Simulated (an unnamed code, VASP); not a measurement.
One calculation of PtSe2, two programs

```
Pt Se
1.0
     3.70279    0.00000    0.00000
    -1.85139    3.20671    0.00000
     0.00000    0.00000   30.06206
Pt Se
1 2
Cartesian
  0.0000 0.0000 9.0000
  0.0000 2.1378 10.3184
  1.8514 1.0689 7.6816
```

Alike in both runs: task single point; functional PBE; k mesh 12 × 12 × 1; no spin polarisation.

```csv
,VASP,unnamed code
version,VASP 6.6.1,unnamed code
potentials or method,"VASP PAW PBE potentials, release 64 (Pt, Se)","plane waves, PAW"
plane-wave cutoff (eV),520,420
occupations,"gaussian, width 0.01 eV",fixed
valence electrons in the cell,22,50
```

```csv
,VASP,unnamed code,unnamed code less VASP
gap on the k mesh at the Fermi level (eV),1.38,1.39,+0.011
```

VASP's potentials hold 22 valence electrons a cell and the unnamed code's 50, so a difference there can come from the potentials and not from the codes. The unnamed code's warnings: xc potential rough in thin density.

Spin-orbit coupling is off throughout.

Time and hardware:

|  | VASP | unnamed code |
| --- | --- | --- |
| wall time | not given | 102 s |
| run on | 1 core | 4 threads |
| processor | Intel Xeon Platinum 8175M (Skylake/Cascade Lake) | Arm Neoverse V1 |
| launch command | `mpirun -np 1 vasp_std > vasp.out` | `dft run input.yaml --threads 4 --pin off --max-ram 5529MiB --backend cpu --events-out ev --progress --plain --runs-dir out` |

Each run was timed once on a host shared with other jobs, which can slow it. A run may also have computed things that aren't shown. The unnamed code was a development build.
